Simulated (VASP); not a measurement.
Be2SeO4:

```
CELL_PARAMETERS angstrom
3.89260 0.00000 0.00000
0.00000 3.89260 0.00000
0.00000 0.00000 6.08709
ATOMIC_POSITIONS crystal
Be 0.50000 0.00000 0.50000
Be 0.00000 0.50000 0.50000
Se 0.50000 0.50000 0.50000
O 0.00000 0.50000 0.17725
O 0.50000 0.00000 0.17725
O 0.00000 0.50000 0.82275
O 0.50000 0.00000 0.82275
```

The cell was generated, and may not be a known phase.

```yaml
Program: VASP 6.6.1
Task: relaxation of cell and atoms
Functional: PBE
Potentials_or_basis: VASP PAW PBE potentials, release 64 (Be, Se, O)
Cutoff: 600 eV
k_mesh: 3 × 3 × 2
Occupations: gaussian, width 0.15 eV
Spin: no spin polarisation
```

At the start: pressure -0.7 GPa; volume 13.18 Å³/atom.

Task: Where does the relaxation end?

Result: Over 22 steps the energy falls by 1124.0 meV/atom and the volume is 17.18 Å³/atom (+30.4 %); space group P4/mmm (No. 123, to 0.1 Å) before and after.

The path:
| step | energy change (eV) | largest force (eV/Å) | pressure (GPa) | volume (Å³) |
| --- | --- | --- | --- | --- |
| 1 | 0.0000 | 2.6181 | -0.66 | 92.23 |
| 2 | -5.6985 | 3.2906 | 6.63 | 89.62 |
| 3 | -5.3551 | 1.4176 | 24.59 | 86.92 |
| 4 | -6.1030 | 2.2574 | 12.17 | 88.61 |
| 5 | -6.0996 | 1.6728 | 14.56 | 88.25 |
| 6 | -6.8937 | 2.4364 | 10.15 | 104.28 |
| 7 | -6.9740 | 1.3542 | 10.41 | 100.72 |
| 8 | -7.5727 | 1.0178 | -2.75 | 116.20 |
| 9 | -7.5833 | 0.7385 | -1.42 | 114.00 |
| 10 | -7.6580 | 0.5078 | -1.00 | 114.12 |
| 11 | -7.7874 | 0.1974 | 0.74 | 114.40 |
| 12 | -7.6483 | 1.9109 | 6.14 | 114.59 |
| 13 | -7.7910 | 0.7743 | 2.35 | 114.51 |
| 14 | -7.8243 | 0.5160 | 1.86 | 115.07 |
| 15 | -7.8560 | 0.0242 | 0.92 | 116.30 |
| 16 | -7.8561 | 0.0660 | 0.85 | 116.39 |
| 17 | -7.8579 | 0.0720 | 0.75 | 116.70 |
| 18 | -7.8623 | 0.0900 | 0.46 | 117.63 |
| 19 | -7.8669 | 0.1246 | -0.09 | 119.50 |
| 20 | -7.8672 | 0.1360 | -0.27 | 120.12 |
| 21 | -7.8681 | 0.0339 | 0.05 | 120.33 |
| 22 | -7.8682 | 0.0134 | -0.04 | 120.27 |

Final structure:
```
Be Se O
1.0
     4.52372    0.00000    0.00000
     0.00000    4.52372    0.00000
     0.00000    0.00000    5.87714
Be Se O
2 1 4
Cartesian
  2.2619 0.0000 2.9386
  0.0000 2.2619 2.9386
  2.2619 2.2619 2.9386
  0.0000 2.2619 1.5156
  2.2619 0.0000 1.5156
  0.0000 2.2619 4.3615
  2.2619 0.0000 4.3615
```

Caveat: the k points lie up to 0.53 Å⁻¹ apart in the final cell; the volume moved by over 15 % at a fixed basis, so the end points are rough; this functional lacks dispersion, which binds layers or chains, so the pressure and a relaxed spacing across them are unreliable.

Time and hardware: the PBE cell relaxation behind this (7 atoms in its input) took 5 min on one MPI rank of Intel Xeon 8481C. The command was `mpirun -np 1 vasp_std > vasp.out`. The host was shared with other jobs, which can slow a run.
